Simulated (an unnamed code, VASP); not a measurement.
## SnAs2 in VASP and in the unnamed code

```
Sn As
1.0
     2.63513    1.52139    2.84185
    -2.63513    1.52139    2.84185
     0.00000   -3.04279    2.84185
Sn As
1 2
Direct
  0.50000 0.50000 0.50000
  0.83482 0.83482 0.83482
  0.16518 0.16518 0.16518
```

Alike in both runs: functional PBE; k mesh 6 × 6 × 6; occupations gaussian, width 0.1 eV; no spin polarisation.

The unnamed code relaxed the structure, and its values are those at the end. VASP's run is a single point on that final structure, the one shown.

|  | VASP | unnamed code |
| --- | --- | --- |
| version | VASP 6.6.1 | unnamed code |
| potentials or method | VASP PAW PBE potentials, release 64 (Sn_d, As) | scalar-relativistic, plane waves, PAW |
| plane-wave cutoff (eV) | 520 | 420 |
| valence electrons in the cell | 24 | 44 |

VASP gave:

- gap on the k mesh at the Fermi level (eV): none
- pressure (GPa): -0.3
- rms of the force components (eV/Å): 0.011

**Question.** Which values does the unnamed code return?

**Answer.** gap on the k mesh at the Fermi level (eV): none; pressure (GPa): -0.3; rms of the force components (eV/Å): 0.012.

A gap of «none» marks a metal or a gap that the smearing closes. The functional is the same, so the differences come from potentials, cutoffs and numerics. VASP's potentials hold 24 valence electrons a cell and the unnamed code's 44, so a difference there can come from the potentials and not from the codes.

Time and hardware:

- unnamed code: 44 s of wall time on 1 thread of an Arm Neoverse V1, started by `dft run input.yaml --threads 1 --pin off --max-ram 2560MiB --backend cpu --events-out ev --progress --plain --runs-dir out`.

Each run was timed once on a host shared with other jobs, which can slow it. The unnamed code's time covers its whole relaxation, of 10 steps. The unnamed code was a development build.
